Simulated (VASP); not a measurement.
ZnAs2C:

```xyz
4
Lattice="3.4938 0.0000 0.0000 -1.7469 3.0257 0.0000 0.0000 0.0000 5.7054" Properties=species:S:1:pos:R:3 pbc="T T T"
Zn    0.0000    2.0171    0.0000
C     1.7469    1.0086    2.8527
As    0.0000    2.0171    2.1395
As    1.7469    1.0086    4.9922
```

| Property | Result |
| --- | --- |
| Program | VASP 6.6.1 |
| Task | relaxation of cell and atoms |
| Functional | PBE |
| Potentials or basis | VASP PAW PBE potentials, release 64 (Zn, C, As) |
| Cutoff | 600 eV |
| k mesh | 12 × 12 × 4 |
| Occupations | fermi-dirac, width 0.02 eV |
| Spin | no spin polarisation |

At the start: pressure 24.0 GPa; volume 15.08 Å³/atom.

**Question.** Where does the relaxation end?

**Answer.** Over 15 steps the energy falls by 381.1 meV/atom and the volume is 17.84 Å³/atom (+18.3 %); space group P3m1 (No. 156, to 0.05 Å).

The path:
| step | energy change (eV) | largest force (eV/Å) | pressure (GPa) | volume (Å³) |
| --- | --- | --- | --- | --- |
| 1 | 0.0000 | 4.2660 | 23.97 | 60.31 |
| 2 | -1.1889 | 0.7091 | -7.68 | 82.23 |
| 3 | -1.3650 | 1.3423 | -2.78 | 74.84 |
| 4 | -1.3648 | 1.3796 | -2.49 | 74.53 |
| 5 | -1.4658 | 0.2451 | -0.02 | 72.47 |
| 6 | -1.4666 | 0.3003 | 0.31 | 72.28 |
| 7 | -1.5041 | 0.3870 | 0.28 | 71.91 |
| 8 | -1.5106 | 0.4522 | 0.36 | 71.65 |
| 9 | -1.5212 | 0.1579 | -0.43 | 72.01 |
| 10 | -1.5218 | 0.1116 | -0.66 | 72.12 |
| 11 | -1.5241 | 0.0697 | 0.06 | 71.33 |
| 12 | -1.5241 | 0.0703 | 0.07 | 71.33 |
| 13 | -1.5242 | 0.0463 | -0.01 | 71.35 |
| 14 | -1.5243 | 0.0168 | 0.02 | 71.34 |
| 15 | -1.5243 | 0.0045 | 0.00 | 71.37 |

Final structure:
```
CELL_PARAMETERS angstrom
3.62125 0.00000 0.00000
-1.81063 3.13610 0.00000
0.00000 0.00000 6.28468
ATOMIC_POSITIONS crystal
Zn 0.33333 0.66667 0.00971
C 0.66667 0.33333 0.51251
As 0.33333 0.66667 0.40044
As 0.66667 0.33333 0.82734
```

Caveat: the volume moved by over 15 % at a fixed basis, so the end points are rough.

Timing: the PBE cell relaxation behind this (4 atoms in its input) took 15 min on one MPI rank of Intel Xeon Platinum 8259CL (Skylake/Cascade Lake). Launch command: `mpirun -np 1 vasp_std > vasp.out`. The host was shared, so the time is rough.
